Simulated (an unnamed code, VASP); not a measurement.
# Zn2CdTe3 in VASP and in the unnamed code

File INCAR:

```
ALGO = Normal
EDIFF = 1E-6
EDIFFG = -0.04
ENCUT = 600
GGA = PE
IBRION = 2
ISIF = 3
ISMEAR = 0
LASPH = T
LCHARG = F
LREAL = F
LWAVE = F
NELM = 80
NSW = 90
PREC = Accurate
SIGMA = 0.1
```

The input KPOINTS:

```
k-points
0
Gamma
  4 4 2
```

Contents of POSCAR:

```
Zn2CdTe3
1.0
    4.6161258000      0.0000000000      0.0000000000
    0.0000000000      4.6161258000      0.0000000000
    0.0000000000      0.0000000000      7.7440602300
Zn Cd Te
2 1 3
Direct
    0.5000000000      0.0000000000      0.1480994800
    0.0000000000      0.5000000000      0.1480994800
    0.0000000000      0.0000000000      0.6683535700
    0.0000000000      0.0000000000      0.2119528400
    0.5000000000      0.0000000000      0.8257702600
    0.0000000000      0.5000000000      0.8257702600
```

Input for the unnamed code:

```yaml
crystal:
  lattice:
    - [4.6161258, 0.0, 0.0]
    - [0.0, 4.6161258, 0.0]
    - [0.0, 0.0, 7.74406023]
  atoms:
    - { symbol: Zn, position: [0.5, 0.0, 0.14809948] }
    - { symbol: Zn, position: [0.0, 0.5, 0.14809948] }
    - { symbol: Cd, position: [0.0, 0.0, 0.66835357] }
    - { symbol: Te, position: [0.0, 0.0, 0.21195284] }
    - { symbol: Te, position: [0.5, 0.0, 0.82577026] }
    - { symbol: Te, position: [0.0, 0.5, 0.82577026] }
basis:
  ecutwfc: 420
kpoints:
  mp_grid: { grid: [4, 4, 2] }
hamiltonian:
  xc: pbe
scf:
  occupations: { method: gaussian, width: 0.1 }
  lower_state_search: "off"
output:
  forces: true
  stress: true
  eigenvalues: true
relax:
  adjacent_minimum: "off"
  f_tol: 0.04
  max_steps: 70
  cell: { stress_tol: 0.4 }
```

Alike in both runs: task relaxation of cell and atoms; functional PBE; k mesh 4 × 4 × 2; occupations gaussian, width 0.1 eV; no spin polarisation.

|  | VASP | unnamed code |
| --- | --- | --- |
| version | VASP 6.6.1 | unnamed code |
| potentials or method | VASP PAW PBE potentials, release 64 (Zn, Cd, Te), cutoff 600 eV | scalar-relativistic, plane waves, PAW |
| valence electrons in the cell | 54 | 92 |

VASP gave:

* gap on the k mesh at the Fermi level, each at its own relaxed structure (eV): none
* relaxed volume (Å³/atom): 36.44
* relaxed length of the cell vector where the two differ most in proportion (Å): 7.497

Task: What did the unnamed code give for the same quantities?

Result: gap on the k mesh at the Fermi level, each at its own relaxed structure (eV): none; relaxed volume (Å³/atom): 36.57; relaxed length of the cell vector where the two differ most in proportion (Å): 7.469.

A gap of «none» marks a metal or a gap that the smearing closes. VASP's potentials hold 54 valence electrons a cell and the unnamed code's 92, so a difference there can come from the potentials and not from the codes.

The k mesh is coarse, so the values compare programs but aren't converged. Neither program's run includes spin-orbit coupling. Noted on VASP's run: the volume moved by over 15 %.

How long it took:

|  | VASP | unnamed code |
| --- | --- | --- |
| wall time | not given | 104 s |
| run on | 1 core | 1 thread |
| processor | Intel Xeon 8259CL | Intel Xeon Platinum 8488C (Sapphire Rapids) |
| launch command | `mpirun -np 1 vasp_std > vasp.out` | `dft run input.yaml --threads 1 --pin off --max-ram 2560MiB --backend cpu --events-out ev --progress --plain --runs-dir out` |

Each time is that of a single run on a shared host, so it is rough. The unnamed code's time covers its whole relaxation, of 11 steps. The unnamed code was a development build. These times show the scale of the cost.
